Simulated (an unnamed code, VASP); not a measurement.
One calculation of PdCl4, two programs

```
Pd Cl
1.0
     4.13707   -4.36257    0.00000
     4.13707    4.36257    0.00000
     0.00000    0.00000    3.57763
Pd Cl
1 4
Direct
  0.00000 0.00000 0.00000
  0.81875 0.18125 0.50000
  0.18125 0.81875 0.50000
  0.28090 0.28090 0.00000
  0.71910 0.71910 0.00000
```

Change from the starting cell: species swapped into the OsCl4 type (Cmmm, No. 65).

Alike in both runs: task single point; functional PBE; k mesh 4 × 4 × 6; occupations gaussian, width 0.1 eV; collinear spin.

|  | VASP | unnamed code |
| --- | --- | --- |
| version | VASP 6.6.1 | unnamed code |
| potentials or method | VASP PAW PBE potentials, release 64 (Pd, Cl) | scalar-relativistic, plane waves, PAW |
| plane-wave cutoff (eV) | 520 | 420 |
| valence electrons in the cell | 38 | 46 |

```tsv
	VASP	unnamed code	unnamed code less VASP
gap on the k mesh at the Fermi level (eV)	none	none	-
pressure (GPa)	-0.3	-0.1	+0.22
traceless stress, the component that is largest in VASP (GPa)	-0.32	-0.31	+0.009
rms of the force components (eV/Å)	0.017	0.020	+0.0032
net moment per atom (μB)	0.00	0.01	+0.008
```

Atom by atom the forces differ by 0.015 eV/Å (rms over components). A gap of «none» marks a metal or a gap that the smearing closes. VASP's potentials hold 38 valence electrons a cell and the unnamed code's 46, so a difference there can come from the potentials and not from the codes. The unnamed code's warnings: seeded moment not kept.

How long it took:

|  | VASP | unnamed code |
| --- | --- | --- |
| wall time | not given | 33 s |
| run on | 1 core | 1 thread |
| processor | Intel Xeon 6975P-C (Granite Rapids) | Arm Neoverse V2 |
| launch command | `mpirun -np 1 vasp_std > vasp.out` | `dft run input.yaml --threads 1 --pin off --max-ram 2560MiB --backend cpu --events-out ev --progress --plain --runs-dir out` |

Each time is that of a single run on a shared host, so it is rough. A time includes anything else that the run computed. The unnamed code was a development build. These times show the scale of the cost.
